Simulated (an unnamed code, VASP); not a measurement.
# One calculation of CoSi2, two programs

```
CELL_PARAMETERS angstrom
0.00000 2.80412 2.38350
2.80412 0.00000 2.38350
2.80412 2.80412 0.00000
ATOMIC_POSITIONS crystal
Co 0.00000 0.00000 0.00000
Si 0.25000 0.25000 0.25000
Si 0.75000 0.75000 0.75000
```

Alike in both runs: task single point; functional PBEsol; k mesh 18 × 18 × 18; occupations gaussian, width 0.15 eV; no spin polarisation.

```csv
,VASP,unnamed code
version,VASP 6.6.1,unnamed code
potentials or method,"VASP PAW PBE potentials, release 64 (Co, Si)","scalar-relativistic, plane waves, PAW"
plane-wave cutoff (eV),520,420
valence electrons in the cell,17,25
```

```tsv
	VASP	unnamed code	unnamed code less VASP
gap on the k mesh at the Fermi level (eV)	none	none	-
pressure (GPa)	2.5	2.4	-0.08
traceless stress, the component that is largest in VASP (GPa)	17.78	17.74	-0.037
```

VASP's potentials were made for PBE, not for PBEsol. A gap of «none» marks a metal or a gap that the smearing closes. VASP's potentials hold 17 valence electrons a cell and the unnamed code's 25, so a difference there can come from the potentials and not from the codes.

How long it took:

- unnamed code: 7.8 s of wall time on 1 thread of an Intel Xeon 6975P-C (Granite Rapids), started by `dft run input.yaml --threads 1 --pin off --max-ram 2560MiB --backend cpu --events-out ev --progress --plain --runs-dir out`.

Each time is that of a single run on a host shared with other jobs, which can slow it. A run may also have computed things that aren't shown. The unnamed code was a development build.
